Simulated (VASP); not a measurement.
SnO2, a slab with vacuum:

```
CELL_PARAMETERS angstrom
3.06210 0.00000 0.00000
-1.53105 2.65186 0.00000
0.00000 0.00000 28.88642
ATOMIC_POSITIONS crystal
Sn 0.33333 0.66667 0.31157
O 0.66667 0.33333 0.35337
O 0.66667 0.33333 0.26976
```

Base run:

| Property | Result |
| --- | --- |
| Program | VASP 6.6.1 |
| Functional | r2SCAN |
| Potentials or basis | VASP PAW PBE potentials, release 64 (Sn_d, O) |
| Cutoff | 520 eV |
| k mesh | 12 × 12 × 1 |
| Occupations | gaussian, width 0.01 eV |
| Spin | no spin polarisation |

Its results: band gap on the k mesh 1.02 eV (least direct gap 1.75 eV); largest force 0.113 eV/Å.

Q: The run is repeated on the same cell with these changes: functional from r2SCAN to PBE. What comes out?

A: Band gap on the k mesh 0.64 eV (least direct gap 1.36 eV); largest force 0.720 eV/Å.

Caveats: spin-orbit coupling is left out, which moves the levels of the heavy elements; the PAW data sets were made with another functional, which shifts forces and pressure a little (at least some runs).

A k mesh can miss the band edges.

Wall-clock times with 3 atoms in the input: PBE single point, 65 s; r2SCAN single point, 4.1 min. They ran on one MPI rank of Intel Xeon 6975P-C (Granite Rapids). Launch command: `mpirun -np 1 vasp_std > vasp.out`. This isn't a like-for-like benchmark. The hosts were shared with other jobs.
